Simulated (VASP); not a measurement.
TiAl2, 6 atoms in the cell. The typed cell holds 6 atoms: a = 6.291 Å, b = 6.326 Å, c = 4.124 Å, α = 89.01°, β = 89.96°, γ = 142.76°. 

| Item | Value |
| --- | --- |
| Program | VASP 6.6.1 |
| Task | single point |
| Functional | PBEsol |
| Potentials or basis | VASP PAW PBE potentials, release 64 (Ti_sv, Al) |
| Cutoff | 520 eV |
| k mesh | 4 × 4 × 4 |
| Occupations | gaussian, width 0.1 eV |
| Spin | no spin polarisation |
| Dipole correction | no |
| Further INCAR settings | ALGO = Normal; EDIFF = 1e-07; NBANDS = 27 |

Potentials or basis: VASP PAW PBE potentials, release 64 (Ti_sv, Al).

Run with:

```bash
$ cat potpaw_PBE.64/Ti_sv/POTCAR potpaw_PBE.64/Al/POTCAR > POTCAR
$ mpirun -np 1 vasp_std > vasp.out
```

Hardware: 1 thread of AMD EPYC 9R45 96-Core Processor (Zen 5), with other jobs on the host.

Task: How long does it take, and how much memory?

Result: Wall time 83 s on 1 thread of AMD EPYC 9R45 96-Core Processor (Zen 5), on a shared host, peak memory 0.26 GiB. Counts: scf iterations 16, k points 36.
